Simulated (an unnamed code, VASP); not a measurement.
# SnO in VASP and in the unnamed code

POSCAR

```
SnO
1.0
    3.9856946740      0.0000000000      0.0000000000
    0.0000000000      3.7926488476      0.0000000000
    0.0000000000      0.0000000000      4.7582138718
Sn O
2 2
Direct
    0.5000000000      0.0000000000      0.2345358693
    0.0000000000      0.5000000000      0.7654641307
    0.0000000000      0.0000000000      0.0084748086
    0.5000000000      0.5000000000     -0.0084748086
```

INCAR.step1

```
PREC     = Accurate       # precision mode
ENCUT    = 520            # plane-wave cutoff, eV
EDIFF    = 1E-5           # SCF threshold, eV
ISMEAR   = 0              # smearing method
SIGMA    = 0.01           # smearing width, eV
LREAL    = F              # projectors in reciprocal space
LASPH    = T              # aspherical terms in the spheres
NELM     = 120            # most SCF steps
ALGO     = Normal         # electronic algorithm
ISIF     = 2              # what is computed and relaxed
LWAVE    = T              # write WAVECAR
LCHARG   = F              # write CHGCAR
GGA      = PE             # functional
NBANDS   = 28             # bands
GGA_COMPAT= F            
KPAR     = 4
```

Contents of INCAR.step2:

```
PREC     = Accurate       # precision mode
ENCUT    = 520            # plane-wave cutoff, eV
EDIFF    = 1E-6           # SCF threshold, eV
ISMEAR   = 0              # smearing method
SIGMA    = 0.01           # smearing width, eV
LREAL    = F              # projectors in reciprocal space
LASPH    = T              # aspherical terms in the spheres
NELM     = 120            # most SCF steps
ALGO     = Normal         # electronic algorithm
ISIF     = 2              # what is computed and relaxed
LWAVE    = F              # write WAVECAR
LCHARG   = F              # write CHGCAR
GGA      = PE             # functional
LHFCALC  = T              # exact exchange
HFSCREEN = 0.2079         # screening, 1/A
PRECFOCK = Normal       
ISTART   = 1            
NBANDS   = 28             # bands
GGA_COMPAT= F            
KPAR     = 4
```

KPOINTS

```
Automatic mesh
0
Gamma
  4 4 4
```

Input for the unnamed code:

```yaml
crystal:
  lattice:
    - [3.985694674, 0.0, 0.0]
    - [0.0, 3.7926488476, 0.0]
    - [0.0, 0.0, 4.7582138718]
  atoms:
    - { symbol: Sn, position: [0.5, 0.0, 0.2345358693] }
    - { symbol: Sn, position: [0.0, 0.5, 0.7654641307] }
    - { symbol: O, position: [0.0, 0.0, 0.0084748086] }
    - { symbol: O, position: [0.5, 0.5, -0.0084748086] }
kpoints:
  mp_grid: { grid: [4, 4, 4] }
  band_path:
    path:
      - [0.0, 0.0, 0.0]
      - [0.0, 0.5, 0.0]
      - [0.5, 0.5, 0.0]
      - [0.0, 0.0, 0.5]
      - [0.0, 0.5, 0.5]
      - [0.5, 0.5, 0.5]
      - [0.0, 0.148437, 0.0]
    npoints: 1
hamiltonian:
  xc: hse06
scf:
  occupations: { method: fixed }
  n_extra_bands: 5
output:
  forces: true
  stress: true
  eigenvalues: true
```

Change from the starting cell: uniaxial_x strain +5.1%.

Alike in both runs: task single point; functional HSE06; k mesh 4 × 4 × 4; no spin polarisation.

|  | VASP | unnamed code |
| --- | --- | --- |
| version | VASP 6.6.1 | unnamed code |
| potentials or method | VASP PAW PBE potentials, release 64 (Sn_d, O) | plane waves, PAW |
| plane-wave cutoff (eV) | 520 | 420 |
| occupations | gaussian, width 0.01 eV | fixed |
| valence electrons in the cell | 40 | 40 |

```csv
,VASP,unnamed code,unnamed code less VASP
gap on the k mesh at the Fermi level (eV),0.87,0.86,-0.013
pressure (GPa),-2.1,-2.4,-0.32
"traceless stress, the component that is largest in VASP (GPa)",2.91,2.91,+0.002
rms of the force components (eV/Å),0.014,0.056,+0.0426
```

Atom by atom the forces differ by 0.043 eV/Å (rms over components). The unnamed code's warnings: stress exchange threshold loose, stress scf threshold loose.

Time and hardware:

- unnamed code: 32 s of wall time on 4 threads of an Intel Xeon Platinum 8375C (Ice Lake), started by `dft run input.yaml --threads 4 --pin off --max-ram 5529MiB --backend cpu --events-out ev --progress --plain --runs-dir out`.

Each run was timed once on a shared host, so it is rough. A run may also have computed things that aren't shown. The unnamed code was a development build. These times show the scale of the cost.
